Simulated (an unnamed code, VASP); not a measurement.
# AlInAsP3 in VASP and in the unnamed code

```
Al In P As
1.0
     4.75058    0.00000    0.00000
    -2.37529    4.11412    0.00000
     0.00000    0.00000    7.34206
Al In P As
1 1 3 1
Cartesian
  0.0000 0.0000 0.0000
  0.0000 2.7427 0.0000
  2.3753 1.3714 4.7919
  2.3753 1.3714 2.5502
  0.0000 2.7427 3.6710
  2.3753 1.3714 0.0000
```

Alike in both runs: functional PBE; k mesh 6 × 6 × 2; occupations gaussian, width 0.1 eV; no spin polarisation.

The unnamed code relaxed the structure, and its values are those at the end. VASP's run is a single point on that final structure, the one shown.

```csv
,VASP,unnamed code
version,VASP 6.6.1,unnamed code
potentials or method,"VASP PAW PBE potentials, release 64 (Al, In_d, P, As)","scalar-relativistic, plane waves, PAW"
plane-wave cutoff (eV),500,420
valence electrons in the cell,36,46
```

|  | VASP | unnamed code | unnamed code less VASP |
| --- | --- | --- | --- |
| gap on the k mesh at the Fermi level (eV) | none | none | - |
| pressure (GPa) | 0.3 | 0.3 | -0.01 |
| rms of the force components (eV/Å) | 0.015 | 0.005 | -0.0103 |

A gap of «none» marks a metal or a gap that the smearing closes. VASP's potentials hold 36 valence electrons a cell and the unnamed code's 46, so a difference there can come from the potentials and not from the codes.

The k mesh is coarse, so the values compare programs but aren't converged.

Time and hardware:

- unnamed code: 113 s of wall time on 1 thread of an Intel Xeon at 2.5 GHz (Skylake/Cascade Lake), started by `dft run input.yaml --threads 1 --pin off --max-ram 2560MiB --backend cpu --events-out ev --progress --plain --runs-dir out`.

Each time is that of a single run on a host shared with other jobs, which can slow it. The unnamed code's time covers its whole relaxation, of 9 steps. The unnamed code was a development build.
